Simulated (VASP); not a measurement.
The system is KCl.

```
K Cl
1.0
     0.00000    3.14647    3.14647
     3.14647    0.00000    3.14647
     3.14647    3.14647    0.00000
K Cl
1 1
Direct
  0.00000 0.00000 0.00000
  0.50000 0.50000 0.50000
```

```yaml
Program: VASP 6.6.1
Task: relaxation of cell and atoms
Functional: PBE
Potentials_or_basis: VASP PAW PBE potentials, release 64 (K_sv, Cl)
Cutoff: 500 eV
k_mesh: 6 × 6 × 6
Occupations: gaussian, width 0.02 eV
Spin: no spin polarisation
```

At the start: pressure 0.8 GPa; volume 31.15 Å³/atom.

Q: How do energy, volume and symmetry change on relaxing?

A: Over 4 steps the energy falls by 3.1 meV/atom and the volume is 32.49 Å³/atom (+4.3 %); space group Fm-3m (No. 225, to 0.1 Å) before and after.

Step by step:
```
step  energy change (eV)  largest force (eV/Å)  pressure (GPa)  volume (Å³)
   1              0.0000                0.0000            0.77        62.30
   2             -0.0047                0.0000            0.35        63.66
   3             -0.0061                0.0000           -0.04        65.11
   4             -0.0062                0.0000            0.00        64.98
```

Final structure:
```
K Cl
1.0
     0.00000    3.19090    3.19090
     3.19090    0.00000    3.19090
     3.19090    3.19090    0.00000
K Cl
1 1
Direct
  0.00000 0.00000 0.00000
  0.50000 0.50000 0.50000
```

The PBE cell relaxation behind this (2 atoms in its input) took 34 s of wall time on one MPI rank of Intel Xeon (Emerald Rapids). Launch command: `mpirun -np 1 vasp_std > vasp.out`. The host was shared with other jobs.
